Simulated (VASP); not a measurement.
A run of VASP 6.6.1:

File INCAR:

```
  ALGO = Normal
  EDIFF = 1E-6
  ENCUT = 500
  GGA = PE
  GGA_COMPAT = False
  ISIF = 2
  ISMEAR = 0
  LASPH = True
  LCHARG = False
  LMAXMIX = 6
  LREAL = False
  LWAVE = False
  NBANDS = 32
  NELM = 200
  PREC = Accurate
  SIGMA = 0.1
```

The input KPOINTS:

```
k-points
0
Gamma
  6 6 6
```

POSCAR

```
Ba4Er
1.0
   -5.6508231002      5.6508231002      2.2261560594
    5.6508231002     -5.6508231002      2.2261560594
    5.6508231002      5.6508231002     -2.2261560594
Ba Er
4 1
Direct
    0.0000000000      0.7288646509      0.7288646509
    0.0000000000      0.2711353491      0.2711353491
    0.7288646509      0.0000000000      0.7288646509
    0.2711353491      0.0000000000      0.2711353491
    0.5000000000      0.5000000000      0.0000000000
```

Potentials or basis: VASP PAW PBE potentials, release 64 (Ba_sv, Er_3), 4f in core.

Command:

```console
$ cat potpaw_PBE.64/Ba_sv/POTCAR potpaw_PBE.64/Er_3/POTCAR > POTCAR
$ mpirun -np 1 vasp_std > vasp.out
```

Hardware: 1 thread of Intel(R) Xeon(R) Platinum 8259CL CPU @ 2.50GHz (Skylake/Cascade Lake) (shared host).

Question: Estimate the wall time of this run.

Answer: Run time: 7.9 min on 1 thread of Intel(R) Xeon(R) Platinum 8259CL CPU @ 2.50GHz (Skylake/Cascade Lake), on a shared host, peak memory 0.68 GiB. Counts: scf iterations 14, k points 30.
